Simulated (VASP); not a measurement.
# TlCl in VASP: a series of runs

Runs on TlCl. Level: PBEsol. Tasks: single point.

Everything below comes from runs of VASP 6.6.1. Logs are shortened: lines on timing, memory, paths and dates and some standing lists are left out, and cuts for length are marked.

### 1 The cell of the first run

Symmetry: R-3m, No. 166, trigonal system. The conventional cell has a = 5.344 Å, b = 5.344 Å, c = 6.496 Å, α = 90.00°, β = 90.00°, γ = 120.00°. Within 4.3 Å of Tl (site symmetry -3m) lie 8 Cl at 3.25 to 3.27 Å and 6 Tl at 3.77 Å. Cl (site symmetry -3m) has 8 Tl at 3.25 to 3.27 Å and 6 Cl at 3.77 Å within 4.3 Å.

### 2 Single point, PBEsol (equal xy, yz and zx engineering shears of -0.5 %)

INCAR

```
ALGO     = Normal         # electronic algorithm
EDIFF    = 1E-6           # SCF threshold, eV
ENCUT    = 500            # plane-wave cutoff, eV
GGA      = PS             # functional
GGA_COMPAT= False        
ISIF     = 2              # what is computed and relaxed
ISMEAR   = 0              # smearing method
LASPH    = True           # aspherical terms in the spheres
LCHARG   = False          # write CHGCAR
LREAL    = False          # projectors in reciprocal space
LWAVE    = False          # write WAVECAR
NBANDS   = 17             # bands
NELM     = 120            # most SCF steps
PREC     = Accurate       # precision mode
SIGMA    = 0.01           # smearing width, eV
```

KPOINTS

```
k-points
0
Gamma
  6 6 6
```

POSCAR

```
TlCl
1.0
    3.7693040770     -0.0094232602     -0.0094232602
   -0.0094232602      3.7693040770     -0.0094232602
   -0.0094232602     -0.0094232602      3.7693040770
Tl Cl
1 1
Direct
    0.0000000000      0.0000000000      0.0000000000
    0.5000000000      0.5000000000      0.5000000000
```

Potentials or basis: VASP PAW PBE potentials, release 64 (Tl_d, Cl).

On the command line:

```sh
$ cat potpaw_PBE.64/Tl_d/POTCAR potpaw_PBE.64/Cl/POTCAR > POTCAR
$ mpirun -np 1 vasp_std > vasp.out
```

OUTCAR:

```text
EDIFF = 1E-6
   ENCUT = 500
   GGA = PS
   ISIF = 2
   ISMEAR = 0
   LASPH = True
   LREAL = False
   NELM = 120
   PREC = Accurate

 ion  position               nearest neighbor table
   1  0.000  0.000  0.000-   2 3.25   2 3.25   2 3.27   2 3.27   2 3.27   2 3.27   2 3.27   2 3.27

   2  0.500  0.500  0.500-   1 3.25   1 3.25   1 3.27   1 3.27   1 3.27   1 3.27   1 3.27   1 3.27

  LATTYP: Found a trigonal (rhomboedric) cell.
 ALAT       =     3.7693276351
 COS(alpha) =    -0.0049936876

  Lattice vectors:

 A1 = (   3.7693040770,  -0.0094232602,  -0.0094232602)
 A2 = (  -0.0094232602,   3.7693040770,  -0.0094232602)
 A3 = (  -0.0094232602,  -0.0094232602,   3.7693040770)

Analysis of symmetry for initial positions (statically):
=====================================================================
 Subroutine PRICEL returns:
 Original cell was already a primitive cell.

 Routine SETGRP: Setting up the symmetry group for a
 trigonal (rhombohedral) supercell.

 Subroutine GETGRP returns: Found 12 space group operations
 (whereof 12 operations were pure point group operations)
 out of a pool of 12 trial point group operations.

The static configuration has the point symmetry D_3d.

Analysis of symmetry for dynamics (positions and initial velocities):
=====================================================================
 Subroutine PRICEL returns:
 Original cell was already a primitive cell.

 Routine SETGRP: Setting up the symmetry group for a
 trigonal (rhombohedral) supercell.

 Subroutine GETGRP returns: Found 12 space group operations
 (whereof 12 operations were pure point group operations)
 out of a pool of 12 trial point group operations.

The dynamic configuration has the point symmetry D_3d.

 Subroutine INISYM returns: Found 12 space group operations
 (whereof 12 operations are pure point group operations),
 and found     1 'primitive' translations

----------------------------------------------------------------------------------------

                                     Primitive cell

  volume of cell :      53.5520

  direct lattice vectors                    reciprocal lattice vectors
     3.769304077 -0.009423260 -0.009423260     0.265304287  0.000664923  0.000664923
    -0.009423260  3.769304077 -0.009423260     0.000664923  0.265304287  0.000664923
    -0.009423260 -0.009423260  3.769304077     0.000664923  0.000664923  0.265304287

  length of vectors
     3.769327635  3.769327635  3.769327635     0.265305954  0.265305954  0.265305954

  position of ions in fractional coordinates (direct lattice)
     0.000000000  0.000000000  0.000000000
     0.500000000  0.500000000  0.500000000

  ion indices of the primitive-cell ions
   primitive index   ion index
                 1           1
                 2           2

----------------------------------------------------------------------------------------

 KPOINTS: k-points

Automatic generation of k-mesh.
 Grid dimensions read from file:
 generate k-points for:    6    6    6

 Generating k-lattice:

  Cartesian coordinates                     Fractional coordinates (reciprocal lattice)
     0.044217381  0.000110821  0.000110821     0.166666667  0.000000000  0.000000000
     0.000110821  0.044217381  0.000110821     0.000000000  0.166666667  0.000000000
     0.000110821  0.000110821  0.044217381     0.000000000  0.000000000  0.166666667

  Length of vectors
     0.044217659  0.044217659  0.044217659

  Shift w.r.t. Gamma in fractional coordinates (k-lattice)
     0.000000000  0.000000000  0.000000000

 Subroutine IBZKPT returns following result:
 ===========================================

 Found     32 irreducible k-points:

 Following reciprocal coordinates:
            Coordinates               Weight
  0.000000  0.000000  0.000000      1.000000
  0.166667  0.000000  0.000000      6.000000
  0.333333  0.000000 -0.000000      6.000000
  0.500000  0.000000  0.000000      3.000000
  0.166667  0.166667 -0.000000      6.000000
  0.333333  0.166667  0.000000     12.000000
[... 16 lines left out ...]
  0.500000  0.500000  0.166667      6.000000
 -0.333333  0.500000  0.166667     12.000000
 [... further k-points ...]
   k-points           NKPTS =     32   k-points in BZ     NKDIM =     32   number of bands    NBANDS=     17
   number of dos      NEDOS =    301   number of ions     NIONS =      2
   total plane-waves  NPLWV =  21952
   dimension x,y,z NGX =    28 NGY =   28 NGZ =   28
   dimension x,y,z NGXF=    56 NGYF=   56 NGZF=   56
   ions per type =               1   1
   NGX,Y,Z   is equivalent  to a cutoff of  12.35, 12.35, 12.35 a.u.
   NGXF,Y,Z  is equivalent  to a cutoff of  24.70, 24.70, 24.70 a.u.
 SYSTEM =  unknown system
   PREC   = accura    normal or accurate (medium, high low for compatibility)
   ISTART =      0    job   : 0-new  1-cont  2-samecut
   ICHARG =      2    charge: 1-file 2-atom 10-const
   ISPIN  =      1    spin polarized calculation?
   LNONCOLLINEAR =      F non collinear calculations
   LSORBIT =      F    spin-orbit coupling
   LASPH  =      T    aspherical Exc in radial PAW
   ENCUT  =  500.0 eV  36.75 Ry    6.06 a.u.   6.87  6.87  6.87*2*pi/ulx,y,z
   NELM   =    120;   NELMIN=  2; NELMDL= -5     # of ELM steps
   EDIFF  = 0.1E-05   stopping-criterion for ELM
   LREAL  =      F    real-space projection
   EDIFFG = 0.1E-04   stopping-criterion for IOM
   NSW    =      0    number of steps for IOM
   IBRION =     -1    ionic relax: 0-MD 1-quasi-New 2-CG
   NFREE  =      0    steps in history (QN), initial steepest desc. (CG)
   ISIF   =      2    stress and relaxation
   ISYM   =      2    0-nonsym 1-usesym 2-fastsym
   POTIM  = 0.5000    time-step for ionic-motion
   TEBEG  =    0.0;   TEEND  =   0.0 temperature during run
   PSTRESS=    0.0 pullay stress
   NELECT =      20.0000    total number of electrons
   NUPDOWN=      -1.0000    fix difference up-down
   EMIN   =  10.00;   EMAX   =-10.00  energy-range for DOS
   EFERMI =   0.00;   METHOD = LEGACY
   ISMEAR =     0;   SIGMA  =   0.01  broadening in eV -4-tet -1-fermi 0-gaus
   EFERMI_NEDOS =   21; number of points for ismear=-14 and -15
   IALGO  =     38    algorithm
   IMIX   =      4    mixing-type and parameters
     AMIX     =   0.40;   BMIX     =  1.00
     AMIX_MAG =   1.60;   BMIX_MAG =  1.00
  volume/ion in A,a.u.               =      26.78       180.69
  Fermi-wavevector in a.u.,A,eV,Ry     =   1.178944  2.227880 18.910848  1.389908
  Thomas-Fermi vector in A             =   2.315263
   LORBIT       =      0    0 simple, 1 ext, 2 COOP (PROOUT), +10 PAW based schemes
   GGA     = PS    functional components
   LHFCALC =     F    Hartree Fock is set to
   AEXX    =    0.0000 exact exchange contribution
   IVDW    =     0    specifies the selected vdW correction
   LEPSILON=     F    determine dielectric tensor
   LRPA    =     F    only Hartree local field effects (RPA)
 non-spin polarized calculation
 Gauss-broadening in eV      SIGMA  =   0.01
  energy-cutoff  :      500.00
  volume of cell :       53.55
 maximum number of plane-waves:      1378
   NGX = 13   NGY = 13   NGZ = 13

 number of electron      20.0000007 magnetization

 Free energy of the ion-electron system (eV)
  ---------------------------------------------------
  ext. energy  EPLUGINS =         0.00000000
  ---------------------------------------------------
  free energy    TOTEN  =        -6.46863322 eV

  energy without entropy =       -6.46863322  energy(sigma->0) =       -6.46863322

 E-fermi :   3.2462     XC(G=0):  -9.6200

 val. band max:        3.1994666205   @ k =   0.5000   0.0000   0.0000
 cond. band min:       4.9994337662   @ k =   0.5000   0.0000   0.0000
 fundamental gap:      1.7999671457
 Fermi energy:         3.2461649684

 k-point     1 :       0.0000    0.0000    0.0000
  band No.  band energies     occupation
      1     -10.9073      2.00000
      2      -6.8287      2.00000
      3      -6.8287      2.00000
      4      -6.5416      2.00000
      5      -6.5416      2.00000
      6      -6.5405      2.00000
[... 9 lines left out ...]
     16      16.0816      0.00000
     17      17.3862      0.00000

 k-point     2 :       0.1667    0.0000    0.0000
  band No.  band energies     occupation
      1     -10.8352      2.00000
      2      -6.8241      2.00000
      3      -6.7778      2.00000
      4      -6.5669      2.00000
      5      -6.5666      2.00000
      6      -6.5389      2.00000
[... 9 lines left out ...]
     16      17.1644      0.00000
     17      17.2402      0.00000

 k-point     3 :       0.3333    0.0000   -0.0000
  band No.  band energies     occupation
      1     -10.6823      2.00000
      2      -6.8147      2.00000
      3      -6.6825      2.00000
      4      -6.6172      2.00000
      5      -6.6165      2.00000
      6      -6.5343      2.00000
[... 9 lines left out ...]
     16      15.4567      0.00000
     17      17.2996      0.00000

 k-point     4 :       0.5000    0.0000    0.0000
  band No.  band energies     occupation
      1     -10.6008      2.00000
      2      -6.8101      2.00000
      3      -6.6422      2.00000
      4      -6.6409      2.00000
      5      -6.6394      2.00000
      6      -6.5320      2.00000
[... 9 lines left out ...]
     16      17.2716      0.00000
     17      17.2992      0.00000
[... 343 lines left out ...]
      1     -10.5957      2.00000
      2      -6.7329      2.00000
      3      -6.6443      2.00000
      4      -6.6366      2.00000
      5      -6.5924      2.00000
      6      -6.5718      2.00000
[... 9 lines left out ...]
     16      15.9069      0.00000
     17      16.7058      0.00000

 k-point    23 :       0.5000    0.5000    0.1667
  band No.  band energies     occupation
      1     -10.4210      2.00000
      2      -6.6543      2.00000
      3      -6.6541      2.00000
      4      -6.6496      2.00000
      5      -6.6113      2.00000
      6      -6.4564      2.00000
[... 9 lines left out ...]
     16      15.0070      0.00000
     17      17.7127      0.00000

 k-point    24 :      -0.3333    0.5000    0.1667
  band No.  band energies     occupation
      1     -10.4586      2.00000
      2      -6.6776      2.00000
      3      -6.6670      2.00000
      4      -6.6296      2.00000
      5      -6.5895      2.00000
      6      -6.5066      2.00000
[... 9 lines left out ...]
     16      14.8132      0.00000
     17      18.0874      0.00000

 [... further k-points ...]

------------------------ aborting loop because EDIFF is reached ----------------------------------------

  FORCE on cell =-STRESS in cart. coord.  units (eV):
  Direction    XX          YY          ZZ          XY          YZ          ZX
  --------------------------------------------------------------------------------------
  -------------------------------------------------------------------------------------
  Total       -0.0194884     -0.0194884     -0.0194884      0.0186312      0.0186312      0.0186312
  in kB       -0.5830564     -0.5830564     -0.5830564      0.5574122      0.5574122      0.5574122
  external PRESSURE =      -0.5830564 kB  Pullay stress =       0.0000000 kB

 VOLUME and BASIS-vectors are now :
 -----------------------------------------------------------------------------
  energy-cutoff  :      500.00
  volume of cell :       53.55
      direct lattice vectors                 reciprocal lattice vectors
     3.769304077 -0.009423260 -0.009423260     0.265304287  0.000664923  0.000664923
    -0.009423260  3.769304077 -0.009423260     0.000664923  0.265304287  0.000664923
    -0.009423260 -0.009423260  3.769304077     0.000664923  0.000664923  0.265304287

 POSITION                                       TOTAL-FORCE (eV/Angst)
 -----------------------------------------------------------------------------------
      0.00000      0.00000      0.00000        -0.000000     -0.000000      0.000000
      1.87523      1.87523      1.87523         0.000000      0.000000     -0.000000
 -----------------------------------------------------------------------------------
    total drift:                               -0.000000      0.000000      0.000000

  FREE ENERGIE OF THE ION-ELECTRON SYSTEM (eV)
  ---------------------------------------------------
  free  energy   TOTEN  =        -6.4686332157 eV

  energy  without entropy=       -6.4686332157  energy(sigma->0) =       -6.46863322
```

Run time: 31 s. Hardware: 1 thread of Intel Xeon 8259CL, shared host; peak memory 0.17 GiB.

Results:

```yaml
Free_energy: -6.4686 eV
Pressure: -0.1 GPa
Band_gap_on_the_k_mesh: 1.80 eV
```

Levels at points of the mesh, in eV from the valence-band top:
```
           k point  band 8  band 9  band 10  band 11  band 12  band 13
(0.00, 0.00, 0.00)   -1.81   -1.78    -1.78     7.53     7.53     7.91
(0.50, 0.00, 0.00)   -1.30   -1.29     0.00     1.80     6.45     6.48
(0.50, 0.50, 0.00)   -3.43   -3.42    -1.26     4.82     4.86     8.23
(0.50, 0.50, 0.50)   -2.31   -2.31    -2.14     2.18     2.18     2.23
```

Caveat: the cell differs from its parent crystal (equal xy, yz and zx engineering shears of -0.5 %); the PAW data sets were made with another functional, which shifts forces and pressure a little; spin-orbit coupling is left out, which moves the levels of the heavy elements.

(Continued in part 2 of 2.)
